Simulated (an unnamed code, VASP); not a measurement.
MoS2: VASP beside the unnamed code

```
S Mo
1.0
     3.12007    0.00000    0.00000
    -1.56004    2.70206    0.00000
     0.00000    0.00000   24.83308
S Mo
2 1
Direct
  0.33333 0.66667 0.58869
  0.33333 0.66667 0.71538
  0.00000 0.00000 0.65292
```

Alike in both runs: task single point; functional LDA; k mesh 12 × 12 × 1; occupations gaussian, width 0.04 eV; no spin polarisation.

|  | VASP | unnamed code |
| --- | --- | --- |
| version | VASP 6.6.1 | unnamed code |
| potentials or method | VASP PAW LDA potentials, release 64 (S, Mo_sv), cutoff 400 eV | scalar-relativistic, plane waves, PAW |
| valence electrons in the cell | 26 | 26 |

The unnamed code gave:

```
gap on the k mesh at the Fermi level (eV) : 1.87
least direct gap on the mesh (eV)         : 1.90
rms of the force components (eV/Å)        : 0.329
```

**Question.** Estimate VASP's values.

**Answer.** gap on the k mesh at the Fermi level (eV): 1.87; least direct gap on the mesh (eV): 1.90; rms of the force components (eV/Å): 0.325.

LDA's correlation is that of Perdew and Zunger in VASP and of Perdew and Wang (1992) in the unnamed code. The unnamed code's warnings: xc potential rough in thin density.

Run times:

|  | VASP | unnamed code |
| --- | --- | --- |
| wall time | not given | 9.2 s |
| run on | 1 core | 2 threads |
| processor | Intel Xeon 8259CL | Intel Xeon Platinum 8259CL (Skylake/Cascade Lake) |
| launch command | `mpirun -np 1 vasp_std > vasp.out` | `dft run input.yaml --threads 2 --pin off --max-ram 5120MiB --backend cpu --events-out ev --progress --plain --runs-dir out` |

Each time is that of a single run on a host shared with other jobs, which can slow it. A time includes anything else that the run computed. The unnamed code was a development build.
